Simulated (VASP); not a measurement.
# B3N (P4/mmm) in VASP: single point with PBE

Aim: the single point of B3N with PBE.

All numbers are computed with VASP 6.6.1; they aren't measurements. Logs are shortened: lines on timing, memory, paths and dates and some standing lists are left out, and cuts for length are marked.

## (1) The cell of the first run

The structure is tetragonal, space group P4/mmm (No. 123). The conventional cell has a = 2.258 Å, b = 2.258 Å, c = 4.954 Å, α = 90.00°, β = 90.00°, γ = 90.00°. Within 2.5 Å of B (site symmetry 4mm) lie 4 N at 1.87 Å and 9 B at 1.95 to 2.26 Å. B (site symmetry 4/mmm) has 12 B at 2.19 to 2.26 Å and 2 N at 2.48 Å within 2.9 Å. Within 2.5 Å of N (site symmetry 4/mmm) lie 10 B at 1.87 to 2.48 Å and 4 N at 2.26 Å.

The cell was generated, and may not be a known phase.

## (2) Single point, PBE

INCAR reads:

```
PREC     = Accurate       # precision mode
ENCUT    = 600            # plane-wave cutoff, eV
EDIFF    = 1E-6           # SCF threshold, eV
ISMEAR   = 0              # smearing method
SIGMA    = 0.2            # smearing width, eV
LREAL    = False          # projectors in reciprocal space
LASPH    = True           # aspherical terms in the spheres
NELM     = 120            # most SCF steps
ALGO     = Normal         # electronic algorithm
ISIF     = 2              # what is computed and relaxed
LWAVE    = False          # write WAVECAR
LCHARG   = True           # write CHGCAR
GGA      = PE             # functional
LELF     = True           # ELF
LVHAR    = True         
NBANDS   = 15             # bands
GGA_COMPAT= False
```

KPOINTS reads:

```
Automatic mesh
0
Gamma
  8 8 3
```

POSCAR reads:

```
B3N
1.0
    2.2576687325      0.0000000000      0.0000000000
    0.0000000000      2.2576687325      0.0000000000
    0.0000000000      0.0000000000      4.9542127102
B N
3 1
Direct
    0.5000000000      0.5000000000      0.8029487464
    0.0000000000      0.0000000000      0.5000000000
    0.5000000000      0.5000000000      0.1970512536
    0.0000000000      0.0000000000      0.0000000000
```

Potentials or basis: VASP PAW PBE potentials, release 64 (B, N).

The run is started by

```
$ cat potpaw_PBE.64/B/POTCAR potpaw_PBE.64/N/POTCAR > POTCAR
$ mpirun -np 1 vasp_std > vasp.out
```

OUTCAR:

```text
PREC = Accurate
   ENCUT = 600
   EDIFF = 1E-6
   ISMEAR = 0
   LREAL = False
   LASPH = True
   NELM = 120
   ISIF = 2
   GGA = PE

 ion  position               nearest neighbor table
   1  0.500  0.500  0.803-   4 1.87   4 1.87   4 1.87   4 1.87   3 1.95
   2  0.000  0.000  0.500-
   3  0.500  0.500  0.197-   4 1.87   4 1.87   4 1.87   4 1.87   1 1.95
   4  0.000  0.000  0.000-   1 1.87   3 1.87   1 1.87   3 1.87   1 1.87   3 1.87   1 1.87   3 1.87

  LATTYP: Found a simple tetragonal cell.
 ALAT       =     2.2576687325
 C/A-ratio  =     2.1943931095

  Lattice vectors:

 A1 = (   2.2576687325,   0.0000000000,   0.0000000000)
 A2 = (   0.0000000000,   2.2576687325,   0.0000000000)
 A3 = (   0.0000000000,   0.0000000000,   4.9542127102)

Analysis of symmetry for initial positions (statically):
=====================================================================
 Subroutine PRICEL returns:
 Original cell was already a primitive cell.

 Routine SETGRP: Setting up the symmetry group for a
 simple tetragonal supercell.

 Subroutine GETGRP returns: Found 16 space group operations
 (whereof 16 operations were pure point group operations)
 out of a pool of 16 trial point group operations.

The static configuration has the point symmetry D_4h.

Analysis of symmetry for dynamics (positions and initial velocities):
=====================================================================
 Subroutine PRICEL returns:
 Original cell was already a primitive cell.

 Routine SETGRP: Setting up the symmetry group for a
 simple tetragonal supercell.

 Subroutine GETGRP returns: Found 16 space group operations
 (whereof 16 operations were pure point group operations)
 out of a pool of 16 trial point group operations.

The dynamic configuration has the point symmetry D_4h.

 Subroutine INISYM returns: Found 16 space group operations
 (whereof 16 operations are pure point group operations),
 and found     1 'primitive' translations

----------------------------------------------------------------------------------------

                                     Primitive cell

  volume of cell :      25.2520

  direct lattice vectors                    reciprocal lattice vectors
     2.257668732  0.000000000  0.000000000     0.442934779  0.000000000  0.000000000
     0.000000000  2.257668732  0.000000000     0.000000000  0.442934779  0.000000000
     0.000000000  0.000000000  4.954212710     0.000000000  0.000000000  0.201848418

  length of vectors
     2.257668732  2.257668732  4.954212710     0.442934779  0.442934779  0.201848418

  position of ions in fractional coordinates (direct lattice)
     0.500000000  0.500000000  0.802948746
     0.000000000  0.000000000  0.500000000
     0.500000000  0.500000000  0.197051254
     0.000000000  0.000000000  0.000000000

  ion indices of the primitive-cell ions
   primitive index   ion index
                 1           1
                 2           2
                 3           3
                 4           4

----------------------------------------------------------------------------------------

 KPOINTS: Automatic mesh

Automatic generation of k-mesh.
 Grid dimensions read from file:
 generate k-points for:    8    8    3

 Generating k-lattice:

  Cartesian coordinates                     Fractional coordinates (reciprocal lattice)
     0.055366847  0.000000000  0.000000000     0.125000000  0.000000000  0.000000000
     0.000000000  0.055366847  0.000000000     0.000000000  0.125000000  0.000000000
     0.000000000  0.000000000  0.067282806     0.000000000  0.000000000  0.333333333

  Length of vectors
     0.055366847  0.055366847  0.067282806

  Shift w.r.t. Gamma in fractional coordinates (k-lattice)
     0.000000000  0.000000000  0.000000000

 Subroutine IBZKPT returns following result:
 ===========================================

 Found     30 irreducible k-points:

 Following reciprocal coordinates:
            Coordinates               Weight
  0.000000  0.000000  0.000000      1.000000
  0.125000  0.000000  0.000000      4.000000
  0.250000  0.000000  0.000000      4.000000
  0.375000  0.000000  0.000000      4.000000
  0.500000  0.000000  0.000000      2.000000
  0.125000  0.125000  0.000000      4.000000
[... 16 lines left out ...]
  0.375000  0.125000  0.333333     16.000000
  0.500000  0.125000  0.333333      8.000000
 [... further k-points ...]
   k-points           NKPTS =     30   k-points in BZ     NKDIM =     30   number of bands    NBANDS=     15
   number of dos      NEDOS =    301   number of ions     NIONS =      4
   total plane-waves  NPLWV =  12960
   dimension x,y,z NGX =    18 NGY =   18 NGZ =   40
   dimension x,y,z NGXF=    36 NGYF=   36 NGZF=   80
   ions per type =               3   1
   NGX,Y,Z   is equivalent  to a cutoff of  13.25, 13.25, 13.42 a.u.
   NGXF,Y,Z  is equivalent  to a cutoff of  26.51, 26.51, 26.85 a.u.
 SYSTEM =  unknown system
   PREC   = accura    normal or accurate (medium, high low for compatibility)
   ISTART =      0    job   : 0-new  1-cont  2-samecut
   ICHARG =      2    charge: 1-file 2-atom 10-const
   ISPIN  =      1    spin polarized calculation?
   LNONCOLLINEAR =      F non collinear calculations
   LSORBIT =      F    spin-orbit coupling
   LASPH  =      T    aspherical Exc in radial PAW
   ENCUT  =  600.0 eV  44.10 Ry    6.64 a.u.   4.51  4.51  9.89*2*pi/ulx,y,z
   NELM   =    120;   NELMIN=  2; NELMDL= -5     # of ELM steps
   EDIFF  = 0.1E-05   stopping-criterion for ELM
   LREAL  =      F    real-space projection
   EDIFFG = 0.1E-04   stopping-criterion for IOM
   NSW    =      0    number of steps for IOM
   IBRION =     -1    ionic relax: 0-MD 1-quasi-New 2-CG
   NFREE  =      0    steps in history (QN), initial steepest desc. (CG)
   ISIF   =      2    stress and relaxation
   ISYM   =      2    0-nonsym 1-usesym 2-fastsym
   POTIM  = 0.5000    time-step for ionic-motion
   TEBEG  =    0.0;   TEEND  =   0.0 temperature during run
   PSTRESS=    0.0 pullay stress
   NELECT =      14.0000    total number of electrons
   NUPDOWN=      -1.0000    fix difference up-down
   EMIN   =  10.00;   EMAX   =-10.00  energy-range for DOS
   EFERMI =   0.00;   METHOD = LEGACY
   ISMEAR =     0;   SIGMA  =   0.20  broadening in eV -4-tet -1-fermi 0-gaus
   EFERMI_NEDOS =   21; number of points for ismear=-14 and -15
   IALGO  =     38    algorithm
   IMIX   =      4    mixing-type and parameters
     AMIX     =   0.40;   BMIX     =  1.00
     AMIX_MAG =   1.60;   BMIX_MAG =  1.00
  volume/ion in A,a.u.               =       6.31        42.60
  Fermi-wavevector in a.u.,A,eV,Ry     =   1.344887  2.541468 24.609146  1.808721
  Thomas-Fermi vector in A             =   2.472844
   LORBIT       =      0    0 simple, 1 ext, 2 COOP (PROOUT), +10 PAW based schemes
   GGA     = PE    functional components
   LHFCALC =     F    Hartree Fock is set to
   AEXX    =    0.0000 exact exchange contribution
   IVDW    =     0    specifies the selected vdW correction
   LEPSILON=     F    determine dielectric tensor
   LRPA    =     F    only Hartree local field effects (RPA)
 non-spin polarized calculation
 Gauss-broadening in eV      SIGMA  =   0.20
  energy-cutoff  :      600.00
  volume of cell :       25.25
 maximum number of plane-waves:       863
   NGX =  9   NGY =  9   NGZ = 19

 number of electron      14.0000001 magnetization

 Free energy of the ion-electron system (eV)
  ---------------------------------------------------
  ext. energy  EPLUGINS =         0.00000000
  ---------------------------------------------------
  free energy    TOTEN  =       -20.60410991 eV

  energy without entropy =      -20.58735987  energy(sigma->0) =      -20.59573489

 E-fermi :   9.4363     XC(G=0): -12.8844

 val. band max:        9.3785255264   @ k =   0.5000   0.3750   0.3333
 cond. band min:       9.5372039733   @ k =   0.3750   0.0000   0.3333
 fundamental gap:      0.1586784469
 Fermi energy:         9.4362807050

 k-point     1 :       0.0000    0.0000    0.0000
  band No.  band energies     occupation
      1     -12.6721      2.00000
      2      -4.2134      2.00000
      3      -3.9131      2.00000
      4       6.8690      2.00000
      5       6.8701      2.00000
      6       6.8701      2.00000
      7      12.6629      0.00000
      8      14.1676      0.00000
      9      15.7249      0.00000
     10      15.7249      0.00000
     11      16.7541      0.00000
     12      16.7541      0.00000
     13      19.5909      0.00000
     14      21.3454      0.00000
     15      22.2226      0.00000

 k-point     2 :       0.1250    0.0000    0.0000
  band No.  band energies     occupation
      1     -12.3149      2.00000
      2      -3.8331      2.00000
      3      -3.5712      2.00000
      4       4.6643      2.00000
      5       7.1544      2.00000
      6       7.1694      2.00000
      7      12.8142      0.00000
      8      13.7090      0.00000
      9      14.4755      0.00000
     10      14.9859      0.00000
     11      15.9526      0.00000
     12      17.0340      0.00000
     13      20.0377      0.00000
     14      21.1425      0.00000
     15      21.7117      0.00000
[... 365 lines left out ...]
      3      -2.2200      2.00000
      4       2.0097      2.00000
      5       4.6265      2.00000
      6       7.1022      2.00000
      7       7.4401      2.00000
      8      10.0231      0.00003
      9      13.8360      0.00000
     10      14.5835      0.00000
     11      15.1516      0.00000
     12      17.5428      0.00000
     13      18.4340      0.00000
     14      19.0195      0.00000
     15      19.2337      0.00000

 k-point    24 :       0.5000    0.1250    0.3333
  band No.  band energies     occupation
      1      -7.9852      2.00000
      2      -4.1630      2.00000
      3      -0.5758      2.00000
      4       0.7006      2.00000
      5       5.0625      2.00000
      6       7.1534      2.00000
      7       7.8127      2.00000
      8       9.2804      1.72958
      9      12.2058      0.00000
     10      13.6879      0.00000
     11      16.6473      0.00000
     12      17.1662      0.00000
     13      18.0418      0.00000
     14      18.6947      0.00000
     15      19.2328      0.00000

 [... further k-points ...]

------------------------ aborting loop because EDIFF is reached ----------------------------------------

  FORCE on cell =-STRESS in cart. coord.  units (eV):
  Direction    XX          YY          ZZ          XY          YZ          ZX
  --------------------------------------------------------------------------------------
  -------------------------------------------------------------------------------------
  Total       -0.0872115     -0.0872115     -0.1435922      0.0000000     -0.0000000      0.0000000
  in kB       -5.5333653     -5.5333653     -9.1105866      0.0000000     -0.0000000      0.0000000
  external PRESSURE =      -6.7257724 kB  Pullay stress =       0.0000000 kB

 VOLUME and BASIS-vectors are now :
 -----------------------------------------------------------------------------
  energy-cutoff  :      600.00
  volume of cell :       25.25
      direct lattice vectors                 reciprocal lattice vectors
     2.257668732  0.000000000  0.000000000     0.442934779  0.000000000  0.000000000
     0.000000000  2.257668732  0.000000000     0.000000000  0.442934779  0.000000000
     0.000000000  0.000000000  4.954212710     0.000000000  0.000000000  0.201848418

 POSITION                                       TOTAL-FORCE (eV/Angst)
 -----------------------------------------------------------------------------------
      1.12883      1.12883      3.97798         0.000000     -0.000000     -0.004090
      0.00000      0.00000      2.47711         0.000000     -0.000000      0.000000
      1.12883      1.12883      0.97623         0.000000      0.000000      0.004090
      0.00000      0.00000      0.00000         0.000000     -0.000000      0.000000
 -----------------------------------------------------------------------------------
    total drift:                                0.000000      0.000000     -0.000000

  FREE ENERGIE OF THE ION-ELECTRON SYSTEM (eV)
  ---------------------------------------------------
  free  energy   TOTEN  =       -20.6041099097 eV

  energy  without entropy=      -20.5873598696  energy(sigma->0) =      -20.59573489
```

It took 7.3 s on 1 thread of Intel Xeon 8481C, shared host; peak memory 0.13 GiB.

Results:

* Free energy: -20.6041 eV
* Pressure: -0.7 GPa
* Largest force: 0.004 eV/Å
* Band gap on the k mesh: zero (bands 7 and 8 overlap by 6.30 eV)

Forces on the atoms (eV/Å):
```
B    0.000  0.000 -0.004
B    0.000  0.000  0.000
B    0.000  0.000  0.004
N    0.000  0.000  0.000
```

Caveat: the k points lie up to 0.42 Å⁻¹ apart, too coarse for converged energies and pressures of a metal.

The gap in the log of VASP goes by the Fermi energy; the results here count the filled bands.